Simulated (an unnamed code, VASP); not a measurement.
**AlAs: VASP beside the unnamed code**

The input INCAR:

```
  PREC = Accurate
  ENCUT = 500
  EDIFF = 1E-6
  ISMEAR = 0
  SIGMA = 0.05
  LREAL = False
  LASPH = True
  NELM = 120
  ALGO = Normal
  ISIF = 2
  LWAVE = False
  LCHARG = False
  GGA = PE
  NBANDS = 11
  GGA_COMPAT = False
```

KPOINTS

```
regular mesh
0
Gamma
  8 8 8
```

File POSCAR:

```
AlAs
1.0
    0.0000000000      2.8874526297      2.8874526297
    2.8874526297      0.0000000000      2.8874526297
    2.8874526297      2.8874526297      0.0000000000
Al As
1 1
Direct
    0.0000000000      0.0000000000      0.0000000000
    0.7500000000      0.7500000000      0.7500000000
```

Input for the unnamed code:

```yaml
crystal:
  lattice:
    - [0.0, 2.8874526297, 2.8874526297]
    - [2.8874526297, 0.0, 2.8874526297]
    - [2.8874526297, 2.8874526297, 0.0]
  atoms:
    - { symbol: Al, position: [0.0, 0.0, 0.0] }
    - { symbol: As, position: [0.75, 0.75, 0.75] }
basis:
  ecutwfc: 420
kpoints:
  mp_grid: { grid: [8, 8, 8] }
hamiltonian:
  xc: pbe
  pseudopotentials: { kind: paw, paw: { folder: soft_1 } }
scf:
  occupations: { method: gaussian, width: 0.05 }
output:
  forces: true
  stress: true
  eigenvalues: true
```

Change from the starting cell: mode 4 frozen in at +0.000 Å, equal normal strain along x, y and z +0.0083.

Alike in both runs: task single point; functional PBE; k mesh 8 × 8 × 8; occupations gaussian, width 0.05 eV; no spin polarisation.

```csv
,VASP,unnamed code
version,VASP 6.6.1,unnamed code
potentials or method,"VASP PAW PBE potentials, release 64 (Al, As), cutoff 500 eV","scalar-relativistic, plane waves, PAW"
valence electrons in the cell,8,18
```

VASP gave:

* gap on the k mesh at the Fermi level (eV): 1.53
* least direct gap on the mesh (eV): 1.59
* pressure (GPa): -1.4

Problem. What did the unnamed code give for the same quantities?

Solution. gap on the k mesh at the Fermi level (eV): 1.54; least direct gap on the mesh (eV): 1.59; pressure (GPa): -1.6.

The functional is the same, so the differences come from potentials, cutoffs and numerics. VASP's potentials hold 8 valence electrons a cell and the unnamed code's 18, so a difference there can come from the potentials and not from the codes.

Run times:

|  | VASP | unnamed code |
| --- | --- | --- |
| wall time | not given | 3.5 s |
| run on | 1 core | 1 thread |
| processor | Intel Xeon 6975P-C (Granite Rapids) | Arm Neoverse N1 |
| launch command | `mpirun -np 1 vasp_std > vasp.out` | `dft run input.yaml --threads 1 --pin off --max-ram 2048MiB --backend cpu --events-out ev --progress --plain --runs-dir out` |

Each run was timed once on a host shared with other jobs, which can slow it. A time includes anything else that the run computed. The unnamed code was a development build. These times show the scale of the cost.
